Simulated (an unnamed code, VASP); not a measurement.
**One calculation of Be2C, two programs**

File INCAR:

```
PREC     = Accurate       # precision mode
ENCUT    = 600            # plane-wave cutoff, eV
EDIFF    = 1E-6           # SCF threshold, eV
ISMEAR   = -1             # smearing method
SIGMA    = 0.05           # smearing width, eV
LREAL    = F              # projectors in reciprocal space
LASPH    = T              # aspherical terms in the spheres
NELM     = 120            # most SCF steps
ALGO     = Normal         # electronic algorithm
ISIF     = 2              # what is computed and relaxed
LWAVE    = F              # write WAVECAR
LCHARG   = T              # write CHGCAR
GGA      = PS             # functional
LELF     = T              # ELF
LVHAR    = T            
NBANDS   = 11             # bands
GGA_COMPAT= F
```

The input KPOINTS:

```
Automatic mesh
0
Gamma
  11 11 11
```

Contents of POSCAR:

```
Be2C
1.0
    0.0000000000      2.1208039254      2.1208039254
    2.1208039254      0.0000000000      2.1208039254
    2.1208039254      2.1208039254      0.0000000000
C Be
1 2
Direct
    0.0000000000      0.0000000000      0.0000000000
    0.7500000000      0.7500000000      0.7500000000
    0.2500000000      0.2500000000      0.2500000000
```

Contents of input.yaml:

```yaml
crystal:
  lattice:
    - [0.0, 2.1208039254, 2.1208039254]
    - [2.1208039254, 0.0, 2.1208039254]
    - [2.1208039254, 2.1208039254, 0.0]
  atoms:
    - { symbol: C, position: [0.0, 0.0, 0.0] }
    - { symbol: Be, position: [0.75, 0.75, 0.75] }
    - { symbol: Be, position: [0.25, 0.25, 0.25] }
kpoints:
  mp_grid: { grid: [11, 11, 11] }
scf:
  occupations: { method: fermi_dirac, width: 0.05 }
hamiltonian:
  xc: pbesol
  pseudopotentials: { kind: all_electron, lapw: { basis_error: 0.001 } }
output:
  forces: true
  stress: true
  eigenvalues: true
```

Change from the starting cell: volume scaled by 0.94.

Alike in both runs: task single point; functional PBEsol; k mesh 11 × 11 × 11; occupations fermi-dirac, width 0.05 eV; no spin polarisation.

|  | VASP | unnamed code |
| --- | --- | --- |
| version | VASP 6.6.1 | unnamed code |
| potentials or method | VASP PAW PBE potentials, release 64 (C, Be), cutoff 600 eV | all-electron LAPW, scalar-relativistic |

```tsv
	VASP	unnamed code	unnamed code less VASP
gap on the k mesh at the Fermi level (eV)	1.18	1.20	+0.011
least direct gap on the mesh (eV)	4.20	4.20	+0.005
pressure (GPa)	11.5	10.6	-0.86
```

VASP's potentials were made for PBE, not for PBEsol. The unnamed code ran all-electron here, and VASP with PAW potentials.

Run times:

- unnamed code: 4.9 s of wall time on 2 threads of an AMD EPYC 7571, started by `dft run input.yaml --threads 2 --pin off --max-ram 8192MiB --backend cpu --events-out ev --progress --plain --runs-dir out`.

Each run was timed once on a shared host, so it is rough. A time includes anything else that the run computed. The unnamed code was a development build. These times show the scale of the cost.
